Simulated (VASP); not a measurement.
A run of VASP 6.6.1 is set up as follows.

The input POSCAR:

```
InAg2
1.0
   -0.0106370000      3.4802670000      3.4812760000
    3.4743740000      0.0347020000      3.4359370000
    3.5204010000      3.4809550000     -0.0113250000
In Ag
1 2
Direct
    0.9687200000      0.0326820000      0.0094530000
    0.2847780000      0.2104720000      0.2488950000
    0.7602290000      0.7121890000      0.7810040000
```

INCAR.step1

```
SYSTEM = InAg2
PREC = Accurate
ENCUT = 440
ISMEAR = -5
SIGMA = 0.1
LREAL = .False.
LASPH = .True.
NELM = 120
NBANDS = 24
GGA = PE
ALGO = Normal
EDIFF = 1E-5
LWAVE = .True.
LCHARG = .False.
GGA_COMPAT = .False.
```

File INCAR.step2:

```
SYSTEM = InAg2
PREC = Accurate
ENCUT = 440
EDIFF = 1E-6
ISMEAR = -5
SIGMA = 0.1
LREAL = .False.
LASPH = .True.
NELM = 120
ALGO = Normal
ISIF = 2
LWAVE = .False.
LCHARG = .True.
METAGGA = R2SCAN
LMIXTAU = .True.
LELF = .True.
LVHAR = .True.
NBANDS = 24
ISTART = 1
GGA_COMPAT = .False.
```

File KPOINTS:

```
regular mesh
0
Gamma
  5 5 5
  0 0 0
```

Potentials or basis: VASP PAW PBE potentials, release 64 (In_d, Ag).

The run is started by

```sh
$ cat potpaw_PBE.64/In_d/POTCAR potpaw_PBE.64/Ag/POTCAR > POTCAR
$ cp INCAR.step1 INCAR
$ mpirun -np 1 vasp_std > vasp.out
$ cp INCAR.step2 INCAR
$ mpirun -np 1 vasp_std > vasp.out
```

**Question.** Estimate the largest force.

**Answer.** 0.877 eV/Å.

**Question.** Predict the pressure.

**Answer.** -5.9 GPa.

**Question.** Estimate the band gap on the k mesh.

**Answer.** Zero (an odd number of electrons rules out a gap without spin polarisation).

Stress tensor (GPa, compression positive):
```
-6.06 -1.18  0.41
-1.18 -5.96 -0.01
 0.41 -0.01 -5.53
```

Caveat: the cell stands under tension; the PAW data sets were made with another functional, which shifts forces and pressure a little; spin-orbit coupling is left out, which moves the levels of the heavy elements; tetrahedron occupations give inexact forces and stress in metals.

The r2SCAN single point behind this (3 atoms in its input) needed 9.6 min (wall time) on one MPI rank of Intel Xeon 8259CL. The host was shared with other jobs, which can slow a run.
